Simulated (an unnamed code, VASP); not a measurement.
# Two plane-wave programs on Sn5H9

```xyz
28
Lattice="16.6000 0.0000 0.0000 0.0000 16.9000 0.0000 0.0000 0.0000 17.2000" Properties=species:S:1:pos:R:3 pbc="T T T"
Sn    8.2893    6.8011    5.2904
Sn    8.3152    6.7653   11.9183
Sn   10.1708    5.2217   10.4710
Sn    9.9090   11.7274   10.2090
Sn    8.3375    9.9987    8.6375
Sn    9.9351    8.3441    6.9894
Sn    4.9906    6.8010    8.5893
Sn   11.6181    6.7652    8.6153
Sn    6.4382    5.2528    6.7381
Sn    6.6894    8.3441   10.2351
H     9.2544    5.7868    4.2728
H     7.4232    7.8775    4.2491
H     9.1822    7.8224   12.9792
H     7.3382    5.7446   12.9171
H     9.3205    3.9791    9.6208
H    11.2600    4.4331   11.5601
H     8.9211   12.7353   11.1993
H    10.8991   12.7355    9.2210
H    10.9378   10.8024   11.2375
H     7.3165   10.9635    7.6166
H    10.9447    9.3521    5.9977
H     3.9730    5.7866    9.5544
H     3.9491    7.8773    7.7233
H    12.6169    5.7444    7.6383
H    12.6792    7.8222    9.4822
H     7.2950    4.0189    7.5947
H     5.3528    4.4538    5.6527
H     5.6976    9.3521   11.2446
```

Alike in both runs: functional PBE; k mesh 1 × 1 × 1; occupations gaussian, width 0.05 eV; no spin polarisation.

The unnamed code relaxed the structure, and its values are those at the end. VASP's run is a single point on that final structure, the one shown.

|  | VASP | unnamed code |
| --- | --- | --- |
| version | VASP 6.6.1 | unnamed code |
| potentials or method | VASP PAW PBE potentials, release 64 (Sn_d, H) | scalar-relativistic, plane waves, PAW |
| plane-wave cutoff (eV) | 520 | 420 |
| valence electrons in the cell | 158 | 158 |

```tsv
	VASP	unnamed code	unnamed code less VASP
gap on the k mesh at the Fermi level (eV)	3.55	3.55	+0.002
rms of the force components (eV/Å)	0.014	0.003	-0.0106
```

The unnamed code's warnings: xc potential rough in thin density.

Cost of the runs:

- unnamed code: 141 s of wall time on 4 threads of an Arm Neoverse V1, started by `dft run input.yaml --threads 4 --pin off --max-ram 11264MiB --backend cpu --events-out ev --progress --plain --runs-dir out`.

Each run was timed once on a host shared with other jobs, which can slow it. The unnamed code's time covers its whole relaxation, of 9 steps. The unnamed code was a development build.
